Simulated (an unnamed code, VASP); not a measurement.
## Two plane-wave programs on Sc

```
CELL_PARAMETERS angstrom
3.29122 0.00000 0.00000
-1.64561 2.85028 0.00000
0.00000 0.00000 5.33257
ATOMIC_POSITIONS crystal
Sc 0.33333 0.66667 0.25000
Sc 0.66667 0.33333 0.75000
```

Alike in both runs: task relaxation of cell and atoms; functional LDA; k mesh 21 × 21 × 12; occupations gaussian, width 0.1 eV; no spin polarisation.

```csv
,VASP,unnamed code
version,VASP 6.6.1,unnamed code
potentials or method,"VASP PAW LDA potentials, release 64 (Sc_sv)","scalar-relativistic, plane waves, PAW"
plane-wave cutoff (eV),600,420
valence electrons in the cell,22,22
```

|  | VASP | unnamed code | unnamed code less VASP |
| --- | --- | --- | --- |
| gap on the k mesh at the Fermi level, each at its own relaxed structure (eV) | none | none | - |
| relaxed volume (Å³/atom) | 22.58 | 22.53 | -0.048 |
| relaxed length of the cell vector where the two differ most in proportion (Å) | 4.988 | 4.984 | -0.0040 |

The unnamed code warns that its potentials were made for another functional, while VASP's fit it. LDA's correlation is that of Perdew and Zunger in VASP and of Perdew and Wang (1992) in the unnamed code. A gap of «none» marks a metal or a gap that the smearing closes.

Run times:

|  | VASP | unnamed code |
| --- | --- | --- |
| wall time | not given | 20 s |
| run on | 1 core | 4 threads |
| processor | Intel Xeon 6975P-C (Granite Rapids) | Arm Neoverse V1 |
| launch command | `mpirun -np 1 vasp_std > vasp.out` | `dft run input.yaml --threads 4 --pin off --max-ram 10240MiB --backend cpu --events-out ev --progress --plain --runs-dir out` |

Each time is that of a single run on a shared host, so it is rough. The unnamed code's time covers its whole relaxation, of 5 steps. The unnamed code was a development build. These times show the scale of the cost.
